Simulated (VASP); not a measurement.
# C in VASP: a series of runs

The runs below take C through single point, with PBE.

Everything below comes from runs of VASP 6.6.1. Logs are shortened: lines on timing, memory, paths and dates and some standing lists are left out, and cuts for length are marked.

**1. The cell of the first run**

The cell holds a slab with vacuum, 4 atoms: a = 2.465 Å, b = 2.465 Å, c = 12.396 Å, α = 90.00°, β = 90.00°, γ = 120.00°.

**2. Single point, PBE**

File INCAR:

```
SYSTEM = C
PREC = Accurate
ENCUT = 520
EDIFF = 1E-6
ISMEAR = 0
SIGMA = 0.05
LREAL = .False.
LASPH = .True.
NELM = 120
ALGO = Normal
ISIF = 2
LWAVE = .False.
LCHARG = .False.
LDIPOL = .True.
IDIPOL = 3
DIPOL = 0.5 0.5 0.500
GGA = PE
NBANDS = 16
GGA_COMPAT = .False.
NELMDL = -8
```

File KPOINTS:

```
regular mesh
0
Gamma
  15 15 1
  0 0 0
```

File POSCAR:

```
C
1.0
    2.4653741340      0.0000000000      0.0000000000
   -1.2326870670      2.1350766300      0.0000000000
    0.0000000000      0.0000000000     12.3957949060
C
4
Direct
    0.0000000000      0.0000000000      0.3630712379
    0.6666666667      0.3333333333      0.3630263355
    0.0000000000      0.0000000000      0.6369287838
    0.3333333333      0.6666666667      0.6369736645
```

Potentials or basis: VASP PAW PBE potentials, release 64 (C).

Run with:

```bash
cat potpaw_PBE.64/C/POTCAR > POTCAR
mpirun -np 1 vasp_std > vasp.out
```

OUTCAR:

```text
SYSTEM = C
   PREC = Accurate
   ENCUT = 520
   EDIFF = 1E-6
   ISMEAR = 0
   LREAL = .False.
   LASPH = .True.
   NELM = 120
   ISIF = 2
   GGA = PE
   NELMDL = -8

 ion  position               nearest neighbor table
   1  0.000  0.000  0.363-   2 1.42   2 1.42   2 1.42
   2  0.667  0.333  0.363-   1 1.42   1 1.42   1 1.42
   3  0.000  0.000  0.637-   4 1.42   4 1.42   4 1.42
   4  0.333  0.667  0.637-   3 1.42   3 1.42   3 1.42

  LATTYP: Found a hexagonal cell.
 ALAT       =     2.4653741340
 C/A-ratio  =     5.0279569072

  Lattice vectors:

 A1 = (   2.4653741340,   0.0000000000,   0.0000000000)
 A2 = (  -1.2326870670,   2.1350766300,   0.0000000000)
 A3 = (   0.0000000000,   0.0000000000,  12.3957949060)

Analysis of symmetry for initial positions (statically):
=====================================================================
 Subroutine PRICEL returns:
 Original cell was already a primitive cell.

 Routine SETGRP: Setting up the symmetry group for a
 hexagonal supercell.

 Subroutine GETGRP returns: Found 12 space group operations
 (whereof 12 operations were pure point group operations)
 out of a pool of 24 trial point group operations.

The static configuration has the point symmetry D_3d.

Analysis of symmetry for dynamics (positions and initial velocities):
=====================================================================
 Subroutine PRICEL returns:
 Original cell was already a primitive cell.

 Routine SETGRP: Setting up the symmetry group for a
 hexagonal supercell.

 Subroutine GETGRP returns: Found 12 space group operations
 (whereof 12 operations were pure point group operations)
 out of a pool of 24 trial point group operations.

The dynamic configuration has the point symmetry D_3d.

 Subroutine INISYM returns: Found 12 space group operations
 (whereof 12 operations are pure point group operations),
 and found     1 'primitive' translations

----------------------------------------------------------------------------------------

                                     Primitive cell

  volume of cell :      65.2485

  direct lattice vectors                    reciprocal lattice vectors
     2.465374134  0.000000000  0.000000000     0.405617949  0.234183632  0.000000000
    -1.232687067  2.135076630  0.000000000     0.000000000  0.468367264  0.000000000
     0.000000000  0.000000000 12.395794906     0.000000000  0.000000000  0.080672519

  length of vectors
     2.465374134  2.465374134 12.395794906     0.468367264  0.468367264  0.080672519

  position of ions in fractional coordinates (direct lattice)
     0.000000000  0.000000000  0.363071238
     0.666666667  0.333333333  0.363026336
     0.000000000  0.000000000  0.636928784
     0.333333333  0.666666667  0.636973664

  ion indices of the primitive-cell ions
   primitive index   ion index
                 1           1
                 2           2
                 3           3
                 4           4

----------------------------------------------------------------------------------------

 KPOINTS: regular mesh

Automatic generation of k-mesh.
 Grid dimensions read from file:
 generate k-points for:   15   15    1

 Generating k-lattice:

  Cartesian coordinates                     Fractional coordinates (reciprocal lattice)
     0.027041197  0.015612242  0.000000000     0.066666667  0.000000000  0.000000000
     0.000000000  0.031224484  0.000000000     0.000000000  0.066666667  0.000000000
     0.000000000  0.000000000  0.080672519     0.000000000  0.000000000  1.000000000

  Length of vectors
     0.031224484  0.031224484  0.080672519

  Shift w.r.t. Gamma in fractional coordinates (k-lattice)
     0.000000000  0.000000000  0.000000000

 Subroutine IBZKPT returns following result:
 ===========================================

 Found     27 irreducible k-points:

 Following reciprocal coordinates:
            Coordinates               Weight
  0.000000  0.000000  0.000000      1.000000
  0.066667 -0.000000  0.000000      6.000000
  0.133333  0.000000  0.000000      6.000000
  0.200000 -0.000000  0.000000      6.000000
  0.266667  0.000000  0.000000      6.000000
  0.333333 -0.000000  0.000000      6.000000
[... 16 lines left out ...]
  0.333333  0.200000  0.000000     12.000000
  0.400000  0.200000  0.000000      6.000000
 [... further k-points ...]
   k-points           NKPTS =     27   k-points in BZ     NKDIM =     27   number of bands    NBANDS=     16
   number of dos      NEDOS =    301   number of ions     NIONS =      4
   total plane-waves  NPLWV =  31104
   dimension x,y,z NGX =    18 NGY =   18 NGZ =   96
   dimension x,y,z NGXF=    36 NGYF=   36 NGZF=  192
   ions per type =               4
   NGX,Y,Z   is equivalent  to a cutoff of  12.14, 12.14, 12.88 a.u.
   NGXF,Y,Z  is equivalent  to a cutoff of  24.28, 24.28, 25.75 a.u.
 SYSTEM =  C
   PREC   = accura    normal or accurate (medium, high low for compatibility)
   ISTART =      0    job   : 0-new  1-cont  2-samecut
   ICHARG =      2    charge: 1-file 2-atom 10-const
   ISPIN  =      1    spin polarized calculation?
   LNONCOLLINEAR =      F non collinear calculations
   LSORBIT =      F    spin-orbit coupling
   LASPH  =      T    aspherical Exc in radial PAW
   ENCUT  =  520.0 eV  38.22 Ry    6.18 a.u.   4.58  4.58 23.05*2*pi/ulx,y,z
   NELM   =    120;   NELMIN=  2; NELMDL= -8     # of ELM steps
   EDIFF  = 0.1E-05   stopping-criterion for ELM
   LREAL  =      F    real-space projection
   EDIFFG = 0.1E-04   stopping-criterion for IOM
   NSW    =      0    number of steps for IOM
   IBRION =     -1    ionic relax: 0-MD 1-quasi-New 2-CG
   NFREE  =      0    steps in history (QN), initial steepest desc. (CG)
   ISIF   =      2    stress and relaxation
   ISYM   =      2    0-nonsym 1-usesym 2-fastsym
   POTIM  = 0.5000    time-step for ionic-motion
   TEBEG  =    0.0;   TEEND  =   0.0 temperature during run
   PSTRESS=    0.0 pullay stress
   NELECT =      16.0000    total number of electrons
   NUPDOWN=      -1.0000    fix difference up-down
   EMIN   =  10.00;   EMAX   =-10.00  energy-range for DOS
   EFERMI =   0.00;   METHOD = LEGACY
   ISMEAR =     0;   SIGMA  =   0.05  broadening in eV -4-tet -1-fermi 0-gaus
   EFERMI_NEDOS =   21; number of points for ismear=-14 and -15
   IALGO  =     38    algorithm
   IMIX   =      4    mixing-type and parameters
     AMIX     =   0.40;   BMIX     =  1.00
     AMIX_MAG =   1.60;   BMIX_MAG =  1.00
  volume/ion in A,a.u.               =      16.31       110.08
  Fermi-wavevector in a.u.,A,eV,Ry     =   1.024687  1.936378 14.285895  1.049984
  Thomas-Fermi vector in A             =   2.158487
   LORBIT       =      0    0 simple, 1 ext, 2 COOP (PROOUT), +10 PAW based schemes
   GGA     = PE    functional components
   LHFCALC =     F    Hartree Fock is set to
   AEXX    =    0.0000 exact exchange contribution
   IVDW    =     0    specifies the selected vdW correction
   LEPSILON=     F    determine dielectric tensor
   LRPA    =     F    only Hartree local field effects (RPA)
 non-spin polarized calculation
 Gauss-broadening in eV      SIGMA  =   0.05
  energy-cutoff  :      520.00
  volume of cell :       65.25
 maximum number of plane-waves:      1790
   NGX =  9   NGY =  9   NGZ = 47

 number of electron      15.9999996 magnetization

 dipolmoment           0.000000      0.000000     -0.000001 electrons x Angstroem

 Free energy of the ion-electron system (eV)
  ---------------------------------------------------
  ext. energy  EPLUGINS =         0.00000000
  ---------------------------------------------------
  free energy    TOTEN  =       -36.87575835 eV

  energy without entropy =      -36.87525685  energy(sigma->0) =      -36.87550760

 E-fermi :   0.5800     XC(G=0):  -6.2417

 val. band max:        0.5799681853   @ k =   0.3333   0.3333   0.0000
 cond. band min:       0.5799855575   @ k =   0.3333   0.3333   0.0000
 fundamental gap:      0.0000173723
 Fermi energy:         0.5799768715

 k-point     1 :       0.0000    0.0000    0.0000
  band No.  band energies     occupation
      1     -19.0026      2.00000
      2     -18.8654      2.00000
      3      -7.4783      2.00000
      4      -6.5613      2.00000
      5      -2.4514      2.00000
      6      -2.4514      2.00000
[... 8 lines left out ...]
     15       8.9192      0.00000
     16       9.4608      0.00000

 k-point     2 :       0.0667   -0.0000    0.0000
  band No.  band energies     occupation
      1     -18.8970      2.00000
      2     -18.7608      2.00000
      3      -7.3511      2.00000
      4      -6.4380      2.00000
      5      -2.8783      2.00000
      6      -2.8654      2.00000
[... 8 lines left out ...]
     15       9.3702      0.00000
     16       9.5884      0.00000

 k-point     3 :       0.1333    0.0000    0.0000
  band No.  band energies     occupation
      1     -18.5812      2.00000
      2     -18.4476      2.00000
      3      -6.9715      2.00000
      4      -6.0702      2.00000
      5      -4.0112      2.00000
      6      -3.9883      2.00000
[... 8 lines left out ...]
     15      10.5885      0.00000
     16      10.5945      0.00000

 k-point     4 :       0.2000   -0.0000    0.0000
  band No.  band energies     occupation
      1     -18.0571      2.00000
      2     -17.9280      2.00000
      3      -6.3459      2.00000
      4      -5.5644      2.00000
      5      -5.5299      2.00000
      6      -5.4651      2.00000
[... 8 lines left out ...]
     15       9.2643      0.00000
     16      10.6063      0.00000

 k-point     5 :       0.2667    0.0000    0.0000
  band No.  band energies     occupation
      1     -17.3293      2.00000
      2     -17.2063      2.00000
      3      -7.3020      2.00000
      4      -7.2541      2.00000
      5      -5.4875      2.00000
      6      -4.6418      2.00000
[... 8 lines left out ...]
     15       8.7999      0.00000
     16      11.4500      0.00000

 k-point     6 :       0.3333   -0.0000    0.0000
  band No.  band energies     occupation
      1     -16.4054      2.00000
      2     -16.2901      2.00000
      3      -9.0721      2.00000
      4      -9.0117      2.00000
      5      -5.2032      2.00000
      6      -5.1799      2.00000
[... 8 lines left out ...]
     15       9.7211      0.00000
     16      12.4965      0.00000
[... 267 lines left out ...]
 k-point    21 :       0.2000    0.2000    0.0000
  band No.  band energies     occupation
      1     -16.2039      2.00000
      2     -16.0902      2.00000
      3      -8.3648      2.00000
      4      -8.3361      2.00000
      5      -6.8846      2.00000
      6      -6.8633      2.00000
[... 8 lines left out ...]
     15      11.5259      0.00000
     16      12.3253      0.00000

 k-point    22 :       0.2667    0.2000    0.0000
  band No.  band energies     occupation
      1     -15.2042      2.00000
      2     -15.0992      2.00000
      3      -9.6561      2.00000
      4      -9.6085      2.00000
      5      -7.7100      2.00000
      6      -7.6754      2.00000
[... 8 lines left out ...]
     15      11.8183      0.00000
     16      12.9016      0.00000

 k-point    23 :       0.3333    0.2000    0.0000
  band No.  band energies     occupation
      1     -14.0547      2.00000
      2     -13.9616      2.00000
      3     -11.0879      2.00000
      4     -11.0234      2.00000
      5      -8.1413      2.00000
      6      -8.0972      2.00000
[... 8 lines left out ...]
     15      11.9388      0.00000
     16      13.5076      0.00000

 k-point    24 :       0.4000    0.2000    0.0000
  band No.  band energies     occupation
      1     -13.1062      2.00000
      2     -13.0580      2.00000
      3     -12.1063      2.00000
      4     -12.0755      2.00000
      5      -8.2752      2.00000
      6      -8.2287      2.00000
[... 8 lines left out ...]
     15      12.3994      0.00000
     16      12.5150      0.00000

 [... further k-points ...]

------------------------ aborting loop because EDIFF is reached ----------------------------------------

 vacuum level on the upper side and lower side of the slab       (xc-potential included)        -0.320        -0.320

  FORCE on cell =-STRESS in cart. coord.  units (eV):
  Direction    XX          YY          ZZ          XY          YZ          ZX
  --------------------------------------------------------------------------------------
  -------------------------------------------------------------------------------------
  Total        0.2490064      0.2490064      0.3074146      0.0000000      0.0000000      0.0000000
  in kB        6.1143505      6.1143505      7.5485659      0.0000000      0.0000000      0.0000000
  external PRESSURE =       6.5924223 kB  Pullay stress =       0.0000000 kB

 VOLUME and BASIS-vectors are now :
 -----------------------------------------------------------------------------
  energy-cutoff  :      520.00
  volume of cell :       65.25
      direct lattice vectors                 reciprocal lattice vectors
     2.465374134  0.000000000  0.000000000     0.405617949  0.234183632  0.000000000
    -1.232687067  2.135076630  0.000000000     0.000000000  0.468367264  0.000000000
     0.000000000  0.000000000 12.395794906     0.000000000  0.000000000  0.080672519

 POSITION                                       TOTAL-FORCE (eV/Angst)
 -----------------------------------------------------------------------------------
      0.00000      0.00000      4.50056        -0.000000      0.000000     -0.048175
      1.23269      0.71169      4.50000         0.000000      0.000000     -0.048632
      0.00000      0.00000      7.89524         0.000000      0.000000      0.048175
     -0.00000      1.42338      7.89579        -0.000000      0.000000      0.048632
 -----------------------------------------------------------------------------------
    total drift:                                0.000000      0.000000     -0.000238

  FREE ENERGIE OF THE ION-ELECTRON SYSTEM (eV)
  ---------------------------------------------------
  free  energy   TOTEN  =       -36.8757583541 eV

  energy  without entropy=      -36.8752568523  energy(sigma->0) =      -36.87550760

 vacuum level on the upper side and lower side of the slab         4.565         4.565
```

Run time: 72 s. Hardware: 1 thread of Intel Xeon 8481C, shared host; peak memory 0.17 GiB.

Results:

```yaml
Free_energy: -36.8758 eV
Largest_force: 0.049 eV/Å
Band_gap_on_the_k_mesh: zero (filled and empty bands touch)
```

Forces on the atoms (eV/Å):
```
C    0.000  0.000 -0.048
C    0.000  0.000 -0.049
C    0.000  0.000  0.048
C    0.000  0.000  0.049
```

Levels at points of the mesh, in eV from the Fermi level:
```
           k point  band 4  band 5  band 6  band 7  band 8  band 9  band 10  band 11  band 12  band 13
(0.00, 0.00, 0.00)   -7.14   -3.03   -3.03   -3.02   -3.02    3.21     4.43     5.76     8.32     8.32
```

**3. Single point, PBE**

This run uses another cell than the first one.

INCAR: that of step 2 with these lines changed.

```diff
@@ -12,3 +12,3 @@
 LWAVE = .False.
-LCHARG = .False.
+LCHARG = .True.
 LDIPOL = .True.
@@ -17,2 +17,5 @@
 GGA = PE
+LELF = .True.
+LVHAR = .True.
+LVACPOTAV = .True.
 NBANDS = 16
```

File KPOINTS:

```
Automatic mesh
0
Gamma
  15 15 1
  0 0 0
```

File POSCAR:

```
C
1.0
    2.4653741340      0.0000000000      0.0000000000
   -1.2326870670      2.1350766300      0.0000000000
    0.0000000000      0.0000000000     19.3957949060
C
4
Direct
    0.0000000000      0.0000000000      0.4124892349
    0.6666666667      0.3333333333      0.4124605379
    0.0000000000      0.0000000000      0.5875107789
    0.3333333333      0.6666666667      0.5875394621
```

Potentials or basis: VASP PAW PBE potentials, release 64 (C).

Run with:

```bash
cat potpaw_PBE.64/C/POTCAR > POTCAR
mpirun -np 1 vasp_std > vasp.out
```

Run time: 1.8 min. Hardware: 1 thread of Intel Xeon (Emerald Rapids), shared host; peak memory 0.2 GiB.

Results (log left out):

| Property | Result |
| --- | --- |
| Free energy | -36.8763 eV |
| Largest force | 0.049 eV/Å |
| Band gap on the k mesh | zero (filled and empty bands touch) |

Forces on the atoms (eV/Å):
```
C    0.000  0.000 -0.048
C    0.000  0.000 -0.049
C    0.000  0.000  0.048
C    0.000  0.000  0.049
```

Levels at points of the mesh, in eV from the Fermi level:
```
           k point  band 6  band 7  band 8  band 9  band 10  band 11
(0.00, 0.00, 0.00)   -3.03   -3.02   -3.02    3.42     3.83     4.60
```
